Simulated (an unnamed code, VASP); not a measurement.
One calculation of KCl, two programs

INCAR

```
SYSTEM = KCl
  PREC = Accurate
  ENCUT = 500
  EDIFF = 1E-6
  ISMEAR = 1
  SIGMA = 0.5
  LREAL = .False.
  LASPH = .True.
  NELM = 120
  ALGO = Normal
  ISIF = 2
  LWAVE = .False.
  LCHARG = .False.
  GGA = PE
  NBANDS = 24
  GGA_COMPAT = .False.
```

Contents of KPOINTS:

```
Automatic mesh
0
Gamma
  6 6 2
  0 0 0
```

POSCAR

```
KCl
1.0
    4.3400788661      0.0000000000      0.0000000000
   -2.1700394331      3.7586185525      0.0000000000
    0.0000000000      0.0000000000      7.6359739997
K Cl
2 2
Direct
    0.0000000000      0.0000000000      0.0000000000
    0.0000000000      0.0000000000      0.5000000000
    0.3333333333      0.6666666667      0.2500000000
    0.6666666667      0.3333333333      0.7500000000
```

Input for the unnamed code:

```yaml
crystal:
  lattice:
    - [4.3400788661, 0.0, 0.0]
    - [-2.1700394331, 3.7586185525, 0.0]
    - [0.0, 0.0, 7.6359739997]
  atoms:
    - { symbol: K, position: [0.0, 0.0, 0.0] }
    - { symbol: K, position: [0.0, 0.0, 0.5] }
    - { symbol: Cl, position: [0.3333333333, 0.6666666667, 0.25] }
    - { symbol: Cl, position: [0.6666666667, 0.3333333333, 0.75] }
kpoints:
  mp_grid: { grid: [6, 6, 2] }
hamiltonian:
  xc: pbe
scf:
  occupations: { method: methfessel_paxton, width: 0.5 }
  n_extra_bands: 5
output:
  forces: true
  stress: true
  eigenvalues: true
```

Alike in both runs: task single point; functional PBE; k mesh 6 × 6 × 2; occupations methfessel-paxton of order 1, width 0.5 eV; no spin polarisation.

|  | VASP | unnamed code |
| --- | --- | --- |
| version | VASP 6.6.1 | unnamed code |
| potentials or method | VASP PAW PBE potentials, release 64 (K_sv, Cl) | plane waves |
| plane-wave cutoff (eV) | 500 | 420 |
| valence electrons in the cell | 32 | 32 |

The unnamed code gave:

| Item | Value |
| --- | --- |
| pressure (GPa) | 0.8 |
| traceless stress, the component that is largest in VASP (GPa) | 0.03 |

Task: Estimate VASP's values.

Result: Pressure (GPa): 0.7; traceless stress, the component that is largest in VASP (GPa): 0.24.

Run times:

- unnamed code: 1.2 s of wall time on 4 threads of an Arm Neoverse N1, started by `dft run input.yaml --threads 4 --pin off --max-ram 3686MiB --backend cpu --events-out ev --progress --plain --runs-dir out`.

Each run was timed once on a shared host, so it is rough. A run may also have computed things that aren't shown. The unnamed code was a development build. These times show the scale of the cost.
